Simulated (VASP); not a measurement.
# Au in VASP: a series of runs

Au is run at these levels: PBE; tasks: single point.

All numbers are computed with VASP 6.6.1; they aren't measurements. Logs are shortened: lines on timing, memory, paths and dates and some standing lists are left out, and cuts for length are marked.

### Step 1. The cell of the first run

The cell holds a slab with vacuum, 4 atoms: a = 2.878 Å, b = 2.878 Å, c = 19.049 Å, α = 90.00°, β = 90.00°, γ = 60.00°.

### Step 2. Single point, PBE

Input file INCAR:

```
SYSTEM = Au
  ALGO = Normal
  DIPOL = 0.5 0.5 0.500
  EDIFF = 1E-6
  ENCUT = 400
  GGA = PE
  GGA_COMPAT = .False.
  IDIPOL = 3
  ISIF = 2
  ISMEAR = 1
  LASPH = .True.
  LCHARG = .False.
  LDIPOL = .True.
  LREAL = .False.
  LWAVE = .False.
  NBANDS = 30
  NELM = 120
  NELMDL = -8
  PREC = Accurate
  SIGMA = 0.15
```

Input file KPOINTS:

```
k-points
0
Gamma
  8 8 1
  0 0 0
```

Input file POSCAR:

```
Au
1.0
    2.8779245994      0.0000000000      0.0000000000
    1.4389622997      2.4923558133      0.0000000000
    0.0000000000      0.0000000000     19.0494467868
Au
4
Direct
    0.0000000000      0.0000000000      0.3149697767
    0.3333333333      0.3333333333      0.4383232589
    0.6666666667      0.6666666667      0.5616767411
    0.0000000000      1.0000000000      0.6850302233
```

Potentials or basis: VASP PAW PBE potentials, release 64 (Au).

The run is started by

```bash
$ cat potpaw_PBE.64/Au/POTCAR > POTCAR
$ mpirun -np 1 vasp_std > vasp.out
```

OUTCAR:

```text
SYSTEM = Au
   EDIFF = 1E-6
   ENCUT = 400
   GGA = PE
   ISIF = 2
   ISMEAR = 1
   LASPH = .True.
   LREAL = .False.
   NELM = 120
   NELMDL = -8
   PREC = Accurate

 ion  position               nearest neighbor table
   1  0.000  0.000  0.315-   2 2.88   2 2.88   2 2.88
   2  0.333  0.333  0.438-   1 2.88   3 2.88   3 2.88   1 2.88   1 2.88   3 2.88
   3  0.667  0.667  0.562-   4 2.88   2 2.88   2 2.88   4 2.88   4 2.88   2 2.88
   4  0.000  0.000  0.685-   3 2.88   3 2.88   3 2.88

  LATTYP: Found a hexagonal cell.
 ALAT       =     2.8779245994
 C/A-ratio  =     6.6191611797

  Lattice vectors:

 A1 = (  -1.4389622997,  -2.4923558133,   0.0000000000)
 A2 = (   2.8779245994,   0.0000000000,   0.0000000000)
 A3 = (   0.0000000000,   0.0000000000,  19.0494467868)

Analysis of symmetry for initial positions (statically):
=====================================================================
 Subroutine PRICEL returns:
 Original cell was already a primitive cell.

 Routine SETGRP: Setting up the symmetry group for a
 hexagonal supercell.

 Subroutine GETGRP returns: Found 12 space group operations
 (whereof 12 operations were pure point group operations)
 out of a pool of 24 trial point group operations.

The static configuration has the point symmetry D_3d.

Analysis of symmetry for dynamics (positions and initial velocities):
=====================================================================
 Subroutine PRICEL returns:
 Original cell was already a primitive cell.

 Routine SETGRP: Setting up the symmetry group for a
 hexagonal supercell.

 Subroutine GETGRP returns: Found 12 space group operations
 (whereof 12 operations were pure point group operations)
 out of a pool of 24 trial point group operations.

The dynamic configuration has the point symmetry D_3d.

 Subroutine INISYM returns: Found 12 space group operations
 (whereof 12 operations are pure point group operations),
 and found     1 'primitive' translations

----------------------------------------------------------------------------------------

                                     Primitive cell

  volume of cell :     136.6381

  direct lattice vectors                    reciprocal lattice vectors
     2.877924599  0.000000000  0.000000000     0.347472620 -0.200613411  0.000000000
     1.438962300  2.492355813  0.000000000     0.000000000  0.401226821  0.000000000
     0.000000000  0.000000000 19.049446787     0.000000000  0.000000000  0.052494963

  length of vectors
     2.877924599  2.877924599 19.049446787     0.401226821  0.401226821  0.052494963

  position of ions in fractional coordinates (direct lattice)
     0.000000000  0.000000000  0.314969777
     0.333333333  0.333333333  0.438323259
     0.666666667  0.666666667  0.561676741
     0.000000000  0.000000000  0.685030223

  ion indices of the primitive-cell ions
   primitive index   ion index
                 1           1
                 2           2
                 3           3
                 4           4

----------------------------------------------------------------------------------------

 KPOINTS: k-points

Automatic generation of k-mesh.
 Grid dimensions read from file:
 generate k-points for:    8    8    1

 Generating k-lattice:

  Cartesian coordinates                     Fractional coordinates (reciprocal lattice)
     0.043434077 -0.025076676  0.000000000     0.125000000  0.000000000  0.000000000
     0.000000000  0.050153353  0.000000000     0.000000000  0.125000000  0.000000000
     0.000000000  0.000000000  0.052494963     0.000000000  0.000000000  1.000000000

  Length of vectors
     0.050153353  0.050153353  0.052494963

  Shift w.r.t. Gamma in fractional coordinates (k-lattice)
     0.000000000  0.000000000  0.000000000

 Subroutine IBZKPT returns following result:
 ===========================================

 Found     10 irreducible k-points:

 Following reciprocal coordinates:
            Coordinates               Weight
  0.000000  0.000000  0.000000      1.000000
  0.125000  0.000000  0.000000      6.000000
  0.250000  0.000000  0.000000      6.000000
  0.375000  0.000000  0.000000      6.000000
  0.500000  0.000000  0.000000      3.000000
  0.250000  0.125000  0.000000      6.000000
  0.375000  0.125000  0.000000     12.000000
  0.500000  0.125000  0.000000     12.000000
  0.500000  0.250000  0.000000      6.000000
 -0.375000  0.250000  0.000000      6.000000
   k-points           NKPTS =     10   k-points in BZ     NKDIM =     10   number of bands    NBANDS=     30
   number of dos      NEDOS =    301   number of ions     NIONS =      4
   total plane-waves  NPLWV =  50400
   dimension x,y,z NGX =    20 NGY =   20 NGZ =  126
   dimension x,y,z NGXF=    40 NGYF=   40 NGZF=  252
   ions per type =               4
   NGX,Y,Z   is equivalent  to a cutoff of  11.55, 11.55, 11.00 a.u.
   NGXF,Y,Z  is equivalent  to a cutoff of  23.11, 23.11, 21.99 a.u.
 SYSTEM =  Au
   PREC   = accura    normal or accurate (medium, high low for compatibility)
   ISTART =      0    job   : 0-new  1-cont  2-samecut
   ICHARG =      2    charge: 1-file 2-atom 10-const
   ISPIN  =      1    spin polarized calculation?
   LNONCOLLINEAR =      F non collinear calculations
   LSORBIT =      F    spin-orbit coupling
   LASPH  =      T    aspherical Exc in radial PAW
   ENCUT  =  400.0 eV  29.40 Ry    5.42 a.u.   4.69  4.69 31.06*2*pi/ulx,y,z
   NELM   =    120;   NELMIN=  2; NELMDL= -8     # of ELM steps
   EDIFF  = 0.1E-05   stopping-criterion for ELM
   LREAL  =      F    real-space projection
   EDIFFG = 0.1E-04   stopping-criterion for IOM
   NSW    =      0    number of steps for IOM
   IBRION =     -1    ionic relax: 0-MD 1-quasi-New 2-CG
   NFREE  =      0    steps in history (QN), initial steepest desc. (CG)
   ISIF   =      2    stress and relaxation
   ISYM   =      2    0-nonsym 1-usesym 2-fastsym
   POTIM  = 0.5000    time-step for ionic-motion
   TEBEG  =    0.0;   TEEND  =   0.0 temperature during run
   PSTRESS=    0.0 pullay stress
   NELECT =      44.0000    total number of electrons
   NUPDOWN=      -1.0000    fix difference up-down
   EMIN   =  10.00;   EMAX   =-10.00  energy-range for DOS
   EFERMI =   0.00;   METHOD = LEGACY
   ISMEAR =     1;   SIGMA  =   0.15  broadening in eV -4-tet -1-fermi 0-gaus
   EFERMI_NEDOS =   21; number of points for ismear=-14 and -15
   IALGO  =     38    algorithm
   IMIX   =      4    mixing-type and parameters
     AMIX     =   0.40;   BMIX     =  1.00
     AMIX_MAG =   1.60;   BMIX_MAG =  1.00
  volume/ion in A,a.u.               =      34.16       230.52
  Fermi-wavevector in a.u.,A,eV,Ry     =   1.122109  2.120479 17.131490  1.259129
  Thomas-Fermi vector in A             =   2.258767
   LORBIT       =      0    0 simple, 1 ext, 2 COOP (PROOUT), +10 PAW based schemes
   GGA     = PE    functional components
   LHFCALC =     F    Hartree Fock is set to
   AEXX    =    0.0000 exact exchange contribution
   IVDW    =     0    specifies the selected vdW correction
   LEPSILON=     F    determine dielectric tensor
   LRPA    =     F    only Hartree local field effects (RPA)
 non-spin polarized calculation
 Methfessel and Paxton  Order N= 1 SIGMA  =   0.15
  energy-cutoff  :      400.00
  volume of cell :      136.64
 maximum number of plane-waves:      2523
   NGX =  9   NGY =  9   NGZ = 63

 dipolmoment           0.000000      0.000000      0.000000 electrons x Angstroem

 number of electron      44.0000000 magnetization

 dipolmoment           0.000000      0.000000     -0.000000 electrons x Angstroem

 Free energy of the ion-electron system (eV)
  ---------------------------------------------------
  ext. energy  EPLUGINS =         0.00000000
  ---------------------------------------------------
  free energy    TOTEN  =       -12.11586412 eV

  energy without entropy =      -12.10010930  energy(sigma->0) =      -12.11061251

 E-fermi :   2.0262     XC(G=0):  -7.1596

 val. band max:        2.0153662770   @ k =   0.5000   0.1250   0.0000
 cond. band min:       2.0270736005   @ k =   0.5000   0.2500   0.0000
 fundamental gap:      0.0117073236
 Fermi energy:         2.0261747362

 k-point     1 :       0.0000    0.0000    0.0000
  band No.  band energies     occupation
      1      -7.3882      2.00000
      2      -6.2187      2.00000
      3      -5.1879      2.00000
      4      -5.1424      2.00000
      5      -2.6516      2.00000
      6      -2.5652      2.00000
[... 22 lines left out ...]
     29       9.3486      0.00000
     30      12.5234      0.00000

 k-point     2 :       0.1250    0.0000    0.0000
  band No.  band energies     occupation
      1      -6.9162      2.00000
      2      -5.7635      2.00000
      3      -4.7508      2.00000
      4      -4.7269      2.00000
      5      -2.9446      2.00000
      6      -2.7999      2.00000
[... 22 lines left out ...]
     29       9.6915      0.00000
     30      12.8998      0.00000

 k-point     3 :       0.2500    0.0000    0.0000
  band No.  band energies     occupation
      1      -5.7550      2.00000
      2      -4.8473      2.00000
      3      -4.2008      2.00000
      4      -3.8981      2.00000
      5      -3.5851      2.00000
      6      -3.0730      2.00000
[... 22 lines left out ...]
     29      10.6816      0.00000
     30      11.9962      0.00000

 k-point     4 :       0.3750    0.0000    0.0000
  band No.  band energies     occupation
      1      -4.9949      2.00000
      2      -4.6798      2.00000
      3      -4.2896      2.00000
      4      -4.1791      2.00000
      5      -3.9793      2.00000
      6      -3.4023      2.00000
[... 154 lines left out ...]
     29       9.9088      0.00000
     30      10.9378      0.00000

 k-point     9 :       0.5000    0.2500    0.0000
  band No.  band energies     occupation
      1      -4.1787      2.00000
      2      -4.1063      2.00000
      3      -3.8262      2.00000
      4      -3.4570      2.00000
      5      -3.4098      2.00000
      6      -3.1529      2.00000
[... 22 lines left out ...]
     29       9.8642      0.00000
     30      10.6126      0.00000

 k-point    10 :      -0.3750    0.2500    0.0000
  band No.  band energies     occupation
      1      -4.1021      2.00000
      2      -4.0224      2.00000
      3      -3.6650      2.00000
      4      -3.4955      2.00000
      5      -3.4467      2.00000
      6      -3.1385      2.00000
[... 22 lines left out ...]
     29       9.4707      0.00000
     30       9.9526      0.00000

------------------------ aborting loop because EDIFF is reached ----------------------------------------

 vacuum level on the upper side and lower side of the slab       (xc-potential included)        -0.012        -0.012

  FORCE on cell =-STRESS in cart. coord.  units (eV):
  Direction    XX          YY          ZZ          XY          YZ          ZX
  --------------------------------------------------------------------------------------
  -------------------------------------------------------------------------------------
  Total        1.0039413      1.0039413      3.9890348      0.0000000      0.0000000      0.0000000
  in kB       11.7719141     11.7719141     46.7742231      0.0000000      0.0000000      0.0000000
  external PRESSURE =      23.4393504 kB  Pullay stress =       0.0000000 kB

 VOLUME and BASIS-vectors are now :
 -----------------------------------------------------------------------------
  energy-cutoff  :      400.00
  volume of cell :      136.64
      direct lattice vectors                 reciprocal lattice vectors
     2.877924599  0.000000000  0.000000000     0.347472620 -0.200613411  0.000000000
     1.438962300  2.492355813  0.000000000     0.000000000  0.401226821  0.000000000
     0.000000000  0.000000000 19.049446787     0.000000000  0.000000000  0.052494963

 POSITION                                       TOTAL-FORCE (eV/Angst)
 -----------------------------------------------------------------------------------
      0.00000      0.00000      6.00000        -0.000000      0.000000     -0.667414
      1.43896      0.83079      8.34982         0.000000      0.000000      0.284804
      2.87792      1.66157     10.69963         0.000000     -0.000000     -0.284804
      0.00000      0.00000     13.04945         0.000000      0.000000      0.667414
 -----------------------------------------------------------------------------------
    total drift:                               -0.000000      0.000000     -0.000000

  FREE ENERGIE OF THE ION-ELECTRON SYSTEM (eV)
  ---------------------------------------------------
  free  energy   TOTEN  =       -12.1158641154 eV

  energy  without entropy=      -12.1001092952  energy(sigma->0) =      -12.11061251

 vacuum level on the upper side and lower side of the slab         7.269         7.269
```

Run time: 36 s. Hardware: 1 thread of Intel Xeon 8481C, shared host; peak memory 0.22 GiB.

What came out:

* Free energy: -12.1159 eV
* Largest force: 0.667 eV/Å
* Band gap on the k mesh: zero (bands 22 and 23 overlap by 4.36 eV)

Forces in eV/Å, atoms in the order of the input:
```
Au   0.000  0.000 -0.667
Au   0.000  0.000  0.285
Au   0.000  0.000 -0.285
Au   0.000  0.000  0.667
```

Caveat: spin-orbit coupling is left out, which moves the levels of the heavy elements.

### Step 3. Single point, PBE

Input file INCAR:

```
PREC = Accurate ; ENCUT = 400
EDIFF = 1E-6 ; ISMEAR = 1
SIGMA = 0.15 ; LREAL = F
LASPH = T ; NELM = 120
ALGO = Normal ; ISIF = 2
LWAVE = F ; LCHARG = T
LDIPOL = T ; IDIPOL = 3
DIPOL = 0.5 0.5 0.500 ; GGA = PE
LELF = T ; LVHAR = T
LVACPOTAV = T ; NBANDS = 36
GGA_COMPAT = F ; NELMDL = -8
```

Input file KPOINTS:

```
Automatic mesh
0
Gamma
  8 8 1
```

Input file POSCAR:

```
Au
1.0
    2.8779245994      0.0000000000      0.0000000000
    1.4389622997      2.4923558133      0.0000000000
    0.0000000000      0.0000000000     21.3992623824
Au
5
Direct
    0.0000000000      0.0000000000      0.2803834961
    0.3333333333      0.3333333333      0.3901917480
    0.6666666667      0.6666666667      0.5000000000
    0.0000000000      0.0000000000      0.6098082520
    0.3333333333      0.3333333333      0.7196165039
```

Potentials or basis: VASP PAW PBE potentials, release 64 (Au).

The run is started by

```bash
$ cat potpaw_PBE.64/Au/POTCAR > POTCAR
$ mpirun -np 1 vasp_std > vasp.out
```

Wall time 71 s (1 thread of Intel Xeon (Emerald Rapids), shared host); peak memory 0.23 GiB.

The run converged. Its results:

| Quantity | Value |
| --- | --- |
| Free energy | -15.3228 eV |
| Largest force | 0.502 eV/Å |
| Band gap on the k mesh | zero (an odd number of electrons rules out a gap without spin polarisation) |

Forces on the atoms (eV/Å):
```
Au   0.000  0.000 -0.502
Au   0.000  0.000  0.194
Au   0.000  0.000  0.000
Au   0.000  0.000 -0.194
Au   0.000  0.000  0.502
```

Levels at points of the mesh, in eV from the Fermi level:
```
           k point  band 26  band 27  band 28  band 29  band 30  band 31
(0.00, 0.00, 0.00)    -2.42    -2.42    -2.13    -2.13    -1.12    -0.16
(0.50, 0.00, 0.00)    -0.39     0.57     1.01     1.18     1.24     3.34
```

Caveat: spin-orbit coupling is left out, which moves the levels of the heavy elements.

### Step 4. Single point, PBE

Input file INCAR:

```
ALGO = Normal ; DIPOL = 0.5 0.5 0.500
EDIFF = 1E-6 ; ENCUT = 400
GGA = PE ; GGA_COMPAT = False
IDIPOL = 3 ; ISIF = 2
ISMEAR = 1 ; LASPH = True
LCHARG = False ; LDIPOL = True
LREAL = False ; LWAVE = False
NBANDS = 24 ; NELM = 120
NELMDL = -8 ; PREC = Accurate
SIGMA = 0.15
```

Input file KPOINTS:

```
k-points
0
Gamma
  8 8 1
```

Input file POSCAR:

```
Au
1.0
    2.8779245994      0.0000000000      0.0000000000
    1.4389622997      2.4923558133      0.0000000000
    0.0000000000      0.0000000000     16.6996311912
Au
3
Direct
    0.0000000000      0.0000000000      0.3592893718
    0.3333333333      0.3333333333      0.5000000000
    0.6666666667      0.6666666667      0.6407106282
```

The run is started by

```bash
$ cat potpaw_PBE.64/Au/POTCAR > POTCAR
$ mpirun -np 1 vasp_std > vasp.out
```

Wall time 33 s (1 thread of Intel Xeon 8481C, shared host); peak memory 0.19 GiB.

It converged, with:

```yaml
Free_energy: -8.9727 eV
Largest_force: 0.599 eV/Å
Band_gap_on_the_k_mesh: zero (an odd number of electrons rules out a gap without spin polarisation)
```

Forces in eV/Å, atoms in the order of the input:
```
Au   0.000  0.000 -0.599
Au   0.000  0.000  0.000
Au   0.000  0.000  0.599
```

Levels at points of the mesh, in eV from the Fermi level:
```tsv
k point	band 14	band 15	band 16	band 17	band 18	band 19	band 20	band 21
(0.00, 0.00, 0.00)	-2.61	-2.61	-2.09	-2.09	-1.72	0.23	4.47	5.53
(0.50, 0.00, 0.00)	-1.64	-1.60	0.13	1.18	1.37	3.59	4.23	5.07
```

Caveat: spin-orbit coupling is left out, which moves the levels of the heavy elements.

### Step 5. Summary

```csv
cell,gap on the mesh (eV),largest force (eV/Å)
"a = 2.878, b = 2.878, c = 19.049 Å, angles 90.0, 90.0, 60.0°, 4 atoms, atomic positions A",none,0.67
"a = 2.878, b = 2.878, c = 21.399 Å, angles 90.0, 90.0, 60.0°, 5 atoms, atomic positions B",none,0.50
"a = 2.878, b = 2.878, c = 16.700 Å, angles 90.0, 90.0, 60.0°, 3 atoms, atomic positions C",none,0.60
```

Alike in all rows: task single point; level PBE; potentials or basis VASP PAW PBE potentials, release 64 (Au); no spin polarisation; k mesh 8 × 8 × 1; cutoff (eV) 400; smearing methfessel-paxton 0.15 eV.

Caveats: spin-orbit coupling is left out, which moves the levels of the heavy elements.

Absolute energies hang on the potentials; compare differences alone.

The gap in the log of VASP goes by the Fermi energy; the results here count the filled bands.